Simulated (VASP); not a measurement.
# Ga4N4O in VASP: single point with PBE

Aim: the single point of Ga4N4O with PBE.

Program: VASP 6.6.1. These are calculated values, not measurements. Logs are shortened: lines on timing, memory, paths and dates and some standing lists are left out, and cuts for length are marked.

## (1) The cell of the first run

The cell holds a slab with vacuum, 9 atoms: a = 3.219 Å, b = 5.243 Å, c = 19.191 Å, α = 90.00°, β = 90.00°, γ = 90.00°.

## (2) Single point, PBE, collinear spin, ferromagnetic start

The input, INCAR:

```
SYSTEM = Ga4N4O
PREC     = Accurate       ! precision mode
ENCUT    = 520            ! plane-wave cutoff, eV
EDIFF    = 1E-6           ! SCF threshold, eV
ISMEAR   = 0              ! smearing method
SIGMA    = 0.05           ! smearing width, eV
LREAL    = .False.        ! projectors in reciprocal space
LASPH    = .True.         ! aspherical terms in the spheres
NELM     = 150            ! most SCF steps
ALGO     = Normal         ! electronic algorithm
ISIF     = 2              ! what is computed and relaxed
LWAVE    = .False.        ! write WAVECAR
LCHARG   = .False.        ! write CHGCAR
ISPIN    = 2              ! spin polarisation
MAGMOM   = 0 0 0 0 0 0 0 0 2 ! initial moments
LORBIT   = 11             ! projections on sites
LDIPOL   = .True.       
IDIPOL   = 3            
DIPOL    = 0.5 0.5 0.325
GGA      = PE             ! functional
NBANDS   = 53             ! bands
```

The input, KPOINTS:

```
Automatic mesh
0
Gamma
  8 5 1
  0 0 0
```

The input, POSCAR:

```
Ga4N4O
1.0
    3.2186527183      0.0000000000      0.0000000000
    0.0000000000      5.2434880756      0.0000000000
    0.0000000000      0.0000000000     19.1910778342
Ga N O
4 4 1
Direct
    0.0000000000      0.0008659247      0.2084301900
    0.5000000000      0.5008659247      0.2568456576
    0.5000000000      0.9918618147      0.3610150164
    0.0000000000      0.4623164210      0.3897090820
    0.0000000000      0.6241340753      0.2084301900
    0.5000000000      0.1241340753      0.2568456576
    0.5000000000      0.6214454682      0.3602829983
    0.0000000000      0.1155219638      0.4007632036
    0.5000000000      0.2821886305      0.4832027167
```

Potentials or basis: VASP PAW PBE potentials, release 64 (Ga_d, N, O).

Command:

```console
cat potpaw_PBE.64/Ga_d/POTCAR potpaw_PBE.64/N/POTCAR potpaw_PBE.64/O/POTCAR > POTCAR
mpirun -np 1 vasp_std > vasp.out
```

OUTCAR:

```text
SYSTEM = Ga4N4O
   PREC = Accurate
   ENCUT = 520
   EDIFF = 1E-6
   ISMEAR = 0
   LREAL = .False.
   LASPH = .True.
   NELM = 150
   ISIF = 2
   ISPIN = 2
   LORBIT = 11
   GGA = PE

 ion  position               nearest neighbor table
   1  0.000  0.001  0.208-   6 1.97   6 1.97   5 1.98
   2  0.500  0.501  0.257-   5 1.97   5 1.97   6 1.98   7 2.08
   3  0.500  0.992  0.361-   8 1.90   8 1.90   7 1.94   6 2.12
   4  0.000  0.462  0.390-   8 1.83   7 1.90   7 1.90
   5  0.000  0.624  0.208-   2 1.97   2 1.97   1 1.98
   6  0.500  0.124  0.257-   1 1.97   1 1.97   2 1.98   3 2.12
   7  0.500  0.621  0.360-   4 1.90   4 1.90   3 1.94   2 2.08
   8  0.000  0.116  0.401-   4 1.83   3 1.90   3 1.90
   9  0.500  0.282  0.483-

  LATTYP: Found a simple orthorhombic cell.
 ALAT       =     3.2186527183
 B/A-ratio  =     1.6290940758
 C/A-ratio  =     5.9624568146

  Lattice vectors:

 A1 = (   3.2186527183,   0.0000000000,   0.0000000000)
 A2 = (   0.0000000000,   5.2434880756,   0.0000000000)
 A3 = (   0.0000000000,   0.0000000000,  19.1910778342)

Analysis of symmetry for initial positions (statically):
=====================================================================
 Subroutine PRICEL returns:
 Original cell was already a primitive cell.

 Routine SETGRP: Setting up the symmetry group for a
 simple orthorhombic supercell.

 Subroutine GETGRP returns: Found  2 space group operations
 (whereof  2 operations were pure point group operations)
 out of a pool of  8 trial point group operations.

The static configuration has the point symmetry C_1h.

Analysis of symmetry for dynamics (positions and initial velocities):
=====================================================================
 Subroutine PRICEL returns:
 Original cell was already a primitive cell.

 Routine SETGRP: Setting up the symmetry group for a
 simple orthorhombic supercell.

 Subroutine GETGRP returns: Found  2 space group operations
 (whereof  2 operations were pure point group operations)
 out of a pool of  8 trial point group operations.

The dynamic configuration has the point symmetry C_1h.

Analysis of structural, dynamic, and magnetic symmetry:
=====================================================================
 Subroutine PRICEL returns:
 Original cell was already a primitive cell.

 Routine SETGRP: Setting up the symmetry group for a
 simple orthorhombic supercell.

 Subroutine GETGRP returns: Found  2 space group operations
 (whereof  2 operations were pure point group operations)
 out of a pool of  8 trial point group operations.

The overall configuration has the point symmetry C_1h.

 Subroutine INISYM returns: Found  2 space group operations
 (whereof  2 operations are pure point group operations),
 and found     1 'primitive' translations

----------------------------------------------------------------------------------------

                                     Primitive cell

  volume of cell :     323.8872

  direct lattice vectors                    reciprocal lattice vectors
     3.218652718  0.000000000  0.000000000     0.310689002  0.000000000  0.000000000
     0.000000000  5.243488076  0.000000000     0.000000000  0.190712744  0.000000000
     0.000000000  0.000000000 19.191077834     0.000000000  0.000000000  0.052107548

  length of vectors
     3.218652718  5.243488076 19.191077834     0.310689002  0.190712744  0.052107548

  position of ions in fractional coordinates (direct lattice)
     0.000000000  0.000865925  0.208430190
     0.500000000  0.500865925  0.256845658
     0.500000000  0.991861815  0.361015016
     0.000000000  0.462316421  0.389709082
     0.000000000  0.624134075  0.208430190
     0.500000000  0.124134075  0.256845658
     0.500000000  0.621445468  0.360282998
     0.000000000  0.115521964  0.400763204
     0.500000000  0.282188631  0.483202717

  ion indices of the primitive-cell ions
   primitive index   ion index
                 1           1
                 2           2
                 3           3
                 4           4
                 5           5
                 6           6
                 7           7
                 8           8
                 9           9

----------------------------------------------------------------------------------------

 KPOINTS: Automatic mesh

Automatic generation of k-mesh.
 Grid dimensions read from file:
[... 26 lines left out ...]
  0.500000  0.000000  0.000000      1.000000
  0.000000  0.200000  0.000000      2.000000
  0.125000  0.200000  0.000000      4.000000
  0.250000  0.200000  0.000000      4.000000
  0.375000  0.200000  0.000000      4.000000
  0.500000  0.200000  0.000000      2.000000
  0.000000  0.400000  0.000000      2.000000
  0.125000  0.400000  0.000000      4.000000
  0.250000  0.400000  0.000000      4.000000
  0.375000  0.400000  0.000000      4.000000
  0.500000  0.400000  0.000000      2.000000
   k-points           NKPTS =     15   k-points in BZ     NKDIM =     15   number of bands    NBANDS=     53
   number of dos      NEDOS =    301   number of ions     NIONS =      9
   total plane-waves  NPLWV = 138240
   dimension x,y,z NGX =    24 NGY =   40 NGZ =  144
   dimension x,y,z NGXF=    48 NGYF=   80 NGZF=  288
   ions per type =               4   4   1
   NGX,Y,Z   is equivalent  to a cutoff of  12.40, 12.68, 12.47 a.u.
   NGXF,Y,Z  is equivalent  to a cutoff of  24.79, 25.36, 24.95 a.u.
 SYSTEM =  Ga4N4O
   PREC   = accura    normal or accurate (medium, high low for compatibility)
   ISTART =      0    job   : 0-new  1-cont  2-samecut
   ICHARG =      2    charge: 1-file 2-atom 10-const
   ISPIN  =      2    spin polarized calculation?
   LNONCOLLINEAR =      F non collinear calculations
   LSORBIT =      F    spin-orbit coupling
   LASPH  =      T    aspherical Exc in radial PAW
   ENCUT  =  520.0 eV  38.22 Ry    6.18 a.u.   5.98  9.75 35.68*2*pi/ulx,y,z
   NELM   =    150;   NELMIN=  2; NELMDL= -5     # of ELM steps
   EDIFF  = 0.1E-05   stopping-criterion for ELM
   LREAL  =      F    real-space projection
   EDIFFG = 0.1E-04   stopping-criterion for IOM
   NSW    =      0    number of steps for IOM
   IBRION =     -1    ionic relax: 0-MD 1-quasi-New 2-CG
   NFREE  =      0    steps in history (QN), initial steepest desc. (CG)
   ISIF   =      2    stress and relaxation
   ISYM   =      2    0-nonsym 1-usesym 2-fastsym
   POTIM  = 0.5000    time-step for ionic-motion
   TEBEG  =    0.0;   TEEND  =   0.0 temperature during run
   PSTRESS=    0.0 pullay stress
   NELECT =      78.0000    total number of electrons
   NUPDOWN=      -1.0000    fix difference up-down
   EMIN   =  10.00;   EMAX   =-10.00  energy-range for DOS
   EFERMI =   0.00;   METHOD = LEGACY
   ISMEAR =     0;   SIGMA  =   0.05  broadening in eV -4-tet -1-fermi 0-gaus
   EFERMI_NEDOS =   21; number of points for ismear=-14 and -15
   IALGO  =     38    algorithm
   IMIX   =      4    mixing-type and parameters
     AMIX     =   0.40;   BMIX     =  1.00
     AMIX_MAG =   1.60;   BMIX_MAG =  1.00
  volume/ion in A,a.u.               =      35.99       242.86
  Fermi-wavevector in a.u.,A,eV,Ry     =   1.018533  1.924748 14.114813  1.037409
  Thomas-Fermi vector in A             =   2.151996
   LORBIT       =     11    0 simple, 1 ext, 2 COOP (PROOUT), +10 PAW based schemes
   GGA     = PE    functional components
   LHFCALC =     F    Hartree Fock is set to
   AEXX    =    0.0000 exact exchange contribution
   IVDW    =     0    specifies the selected vdW correction
   LEPSILON=     F    determine dielectric tensor
   LRPA    =     F    only Hartree local field effects (RPA)
 spin polarized calculation
 Gauss-broadening in eV      SIGMA  =   0.05
  energy-cutoff  :      520.00
  volume of cell :      323.89
 maximum number of plane-waves:      8776
 NGX is ok and might be reduce to    24

 number of electron      77.9999995 magnetization       2.0000132

 dipolmoment           0.000000      0.000000      0.199539 electrons x Angstroem

 Free energy of the ion-electron system (eV)
  ---------------------------------------------------
  ext. energy  EPLUGINS =         0.00000000
  ---------------------------------------------------
  free energy    TOTEN  =       -47.68362182 eV

  energy without entropy =      -47.68362182  energy(sigma->0) =      -47.68362182

 E-fermi :  -2.4534     XC(G=0):  -4.4661

 val. band max:       -2.6545891357   @ k =   0.0000   0.0000   0.0000
 cond. band min:      -2.2560139907   @ k =   0.0000   0.0000   0.0000
 fundamental gap:      0.3985751450
 Fermi energy:        -2.4533512792

 spin component 1

 k-point     1 :       0.0000    0.0000    0.0000
  band No.  band energies     occupation
      1     -20.3660      1.00000
      2     -18.5372      1.00000
      3     -18.0551      1.00000
      4     -18.0082      1.00000
      5     -17.2408      1.00000
      6     -16.8161      1.00000
[... 799 lines left out ...]
     50       6.0148      0.00000
     51       6.2649      0.00000
 Fermi energy:        -2.4533512792

 spin component 2

 k-point     1 :       0.0000    0.0000    0.0000
  band No.  band energies     occupation
      1     -18.7609      1.00000
      2     -18.0598      1.00000
      3     -17.9921      1.00000
      4     -17.3566      1.00000
      5     -17.2328      1.00000
      6     -16.8146      1.00000
[... 799 lines left out ...]
     50       6.0614      0.00000
     51       6.2798      0.00000
 [bands above 51 left out]

------------------------ aborting loop because EDIFF is reached ----------------------------------------

 vacuum level on the upper side and lower side of the slab       (xc-potential included)         1.023        -1.050

  FORCE on cell =-STRESS in cart. coord.  units (eV):
  Direction    XX          YY          ZZ          XY          YZ          ZX
  --------------------------------------------------------------------------------------
  -------------------------------------------------------------------------------------
  Total        0.5264252     -0.0021998     -2.6179750      0.0000000      0.9517833      0.0000000
  in kB        2.6040748     -0.0108817    -12.9503739      0.0000000      4.7081998      0.0000000
  external PRESSURE =      -3.4523936 kB  Pullay stress =       0.0000000 kB

 VOLUME and BASIS-vectors are now :
 -----------------------------------------------------------------------------
  energy-cutoff  :      520.00
  volume of cell :      323.89
      direct lattice vectors                 reciprocal lattice vectors
     3.218652718  0.000000000  0.000000000     0.310689002  0.000000000  0.000000000
     0.000000000  5.243488076  0.000000000     0.000000000  0.190712744  0.000000000
     0.000000000  0.000000000 19.191077834     0.000000000  0.000000000  0.052107548

 POSITION                                       TOTAL-FORCE (eV/Angst)
 -----------------------------------------------------------------------------------
      0.00000      0.00454      4.00000         0.000000     -1.781555      1.796493
      1.60933      2.62628      4.92915         0.000000      1.130684     -1.445765
      1.60933      5.20082      6.92827         0.000000     -0.706450      0.041652
      0.00000      2.42415      7.47894         0.000000      0.566460      1.242751
      0.00000      3.27264      4.00000         0.000000      0.566090      0.598568
      1.60933      0.65090      4.92915         0.000000      0.295843     -0.700530
      1.60933      3.25854      6.91422         0.000000      0.197693     -0.806680
      0.00000      0.60574      7.69108         0.000000     -0.354673     -0.747240
      1.60933      1.47965      9.27318         0.000000      0.085908      0.020751
 -----------------------------------------------------------------------------------
    total drift:                                0.000000      0.002474     -0.000008

  FREE ENERGIE OF THE ION-ELECTRON SYSTEM (eV)
  ---------------------------------------------------
  free  energy   TOTEN  =       -47.6836218174 eV

  energy  without entropy=      -47.6836218173  energy(sigma->0) =      -47.68362182

 vacuum level on the upper side and lower side of the slab         4.597         2.449

 total charge

# of ion       s       p       d       tot
------------------------------------------
    1        0.842   0.710  10.086  11.637
    2        0.789   0.827  10.142  11.757
    3        0.793   0.857  10.170  11.820
    4        0.825   0.853  10.167  11.845
    5        1.247   2.372   0.000   3.620
    6        1.248   2.429   0.000   3.677
    7        1.234   2.501   0.000   3.735
    8        1.255   2.437   0.000   3.692
    9        1.619   3.027   0.000   4.646
--------------------------------------------------
tot          9.852  16.014  40.564  66.430

 magnetization (x)

# of ion       s       p       d       tot
------------------------------------------
    1        0.001   0.003   0.001   0.006
    2       -0.001  -0.000   0.001  -0.001
    3        0.011   0.031   0.010   0.053
    4       -0.004  -0.014   0.004  -0.014
    5        0.001   0.013   0.000   0.013
    6        0.002   0.022   0.000   0.024
    7       -0.001   0.009   0.000   0.009
    8        0.033   0.251   0.000   0.284
    9        0.015   1.227   0.000   1.242
--------------------------------------------------
tot          0.058   1.541   0.016   1.616
```

Wall time 27 min (1 thread of AMD EPYC (Zen 3), shared host); peak memory 0.67 GiB.

Results:

```
Free energy                                           : -47.6836 eV
Largest force                                         : 2.530 eV/Å
Band gap on the k mesh                                : 0.40 eV
Net moment                                            : 2.00 μB per cell
Site moments                                          : Ga +0.01, -0.00, +0.05, -0.01; N +0.01, +0.02, +0.28 (each value once); O +1.24 μB
Valence electrons inside the program's atomic spheres : Ga 11.64, 11.76, 11.82, 11.85; N 3.62, 3.68, 3.73, 3.69; O 4.65
```

Forces on the atoms (eV/Å):
```
Ga   0.000 -1.782  1.796
Ga   0.000  1.131 -1.446
Ga   0.000 -0.706  0.042
Ga   0.000  0.566  1.243
N    0.000  0.566  0.599
N    0.000  0.296 -0.701
N    0.000  0.198 -0.807
N    0.000 -0.355 -0.747
O    0.000  0.086  0.021
```
